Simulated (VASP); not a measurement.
Crystal: NaI.

```
CELL_PARAMETERS angstrom
4.50465 0.00000 0.00000
-2.25232 3.90114 0.00000
0.00000 0.00000 7.67570
ATOMIC_POSITIONS crystal
Na 0.00000 0.00000 0.00000
Na 0.00000 0.00000 0.50000
I 0.33333 0.66667 0.25000
I 0.66667 0.33333 0.75000
```

Base run:

| Item | Value |
| --- | --- |
| Program | VASP 6.6.1 |
| Functional | PBE |
| Potentials or basis | VASP PAW PBE potentials, release 64 (Na_pv, I) |
| Cutoff | 520 eV |
| k mesh | 6 × 6 × 4 |
| Occupations | gaussian, width 0.01 eV |
| Spin | no spin polarisation |

Its results: band gap on the k mesh 3.56 eV; pressure 0.5 GPa.

Question: The run is repeated on the same cell with these changes: functional from PBE to r2SCAN. What comes out?

Answer: Band gap on the k mesh 4.36 eV; pressure -0.1 GPa.

Caveats: spin-orbit coupling is left out, which moves the levels of the heavy elements; the PAW data sets were made with another functional, which shifts forces and pressure a little (at least some runs).

A k mesh can miss the band edges.

Wall times with 4 atoms in the input: PBE single point, 26 s; r2SCAN single point, 1.7 min. They ran on one MPI rank of Intel Xeon 6975P-C (Granite Rapids). Launch command: `mpirun -np 1 vasp_std > vasp.out`. Each time covers all that its run computed. The hosts were shared with other jobs.
